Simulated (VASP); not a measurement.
A run of VASP 6.6.1 is set up as follows.

INCAR

```
ALGO = Normal
EDIFF = 1E-6
ENCUT = 520
GGA = PE
GGA_COMPAT = F
ISIF = 2
ISMEAR = -1
LASPH = T
LCHARG = T
LELF = T
LREAL = F
LVHAR = T
LWAVE = F
NBANDS = 97
NELECT = 164.0
NELM = 120
PREC = Accurate
SIGMA = 0.01
```

File KPOINTS:

```
k-points
0
Gamma
  1 1 1
```

The input POSCAR:

```
Hf6SiO16
1.0
   -0.8929106200      5.2124939800      5.2775973300
    4.2687115500      0.0000000000      5.2725637200
    5.1616221700      5.2124939800     -0.0050336100
Hf Si O
6 1 16
Direct
    0.4465620802      0.2586612555      0.0152561990
    0.9263789545      0.7740385311      0.5098872606
    0.0142506266      0.7696268386      0.9370245248
    0.1074846180      0.2156254911      0.4801076194
    0.5523440754      0.7287145254      0.9598253449
    0.9797559967      0.2234611468      0.0480307059
    0.6491295354      0.4163192877      0.4736709940
    0.0852410997      0.8681552193      0.6116709761
    0.6703202306      0.3424188061      0.0290513206
    0.1004514299      0.4060516051      0.1249917082
    0.6234695305      0.8714215664      0.6531823037
    0.3304892898      0.6469815393      0.9368595120
    0.8383498743      0.1829402496      0.3848492362
    0.3973591551      0.0976957968      0.3238092558
    0.9057711742      0.5745157088      0.8590680822
    0.2962511116      0.0163343074      0.0448489466
    0.8026012609      0.4886345116      0.5182900488
    0.0693637476      0.1116147391      0.7967945668
    0.5662646860      0.6047124931      0.2720010303
    0.1612618101      0.4818948447      0.4680881734
    0.7035128800      0.9665835599      0.9474526718
    0.4752619181      0.3577942523      0.6867881530
    0.9387365020      0.8814426205      0.1974008293
```

Potentials or basis: VASP PAW PBE potentials, release 64 (Hf_pv, Si, O).

Launch:

```console
$ cat potpaw_PBE.64/Hf_pv/POTCAR potpaw_PBE.64/Si/POTCAR potpaw_PBE.64/O/POTCAR > POTCAR
$ mpirun -np 1 vasp_gam > vasp.out
```

Task: Predict the largest force.

Result: 0.217 eV/Å.

Forces on the atoms (eV/Å):
```
Hf  -0.007  0.039 -0.031
Hf  -0.017  0.032 -0.037
Hf   0.001 -0.030  0.048
Hf   0.060  0.043  0.060
Hf  -0.007  0.024  0.016
Hf  -0.038 -0.052 -0.025
Si  -0.014 -0.005 -0.005
O    0.083 -0.042 -0.038
O    0.001 -0.010  0.027
O   -0.059 -0.009  0.011
O   -0.012  0.144 -0.008
O    0.013  0.011 -0.041
O   -0.137  0.027  0.023
O    0.043 -0.162  0.018
O    0.055  0.022 -0.011
O    0.005 -0.037  0.032
O   -0.063  0.125  0.082
O    0.027 -0.024 -0.031
O   -0.099 -0.184  0.056
O    0.043 -0.099 -0.093
O   -0.006  0.036 -0.017
O    0.130  0.118 -0.084
O   -0.001  0.030  0.046
```

Caveat: the k points lie up to 1.11 Å⁻¹ apart, too coarse for converged energies, forces and pressures; the cell carries a net charge on a neutralising background, which shifts energy and pressure.

Time and hardware: the PBE single point behind this (23 atoms in its input) needed 80 s on one MPI rank of Intel Xeon 8481C. The host was shared with other jobs.
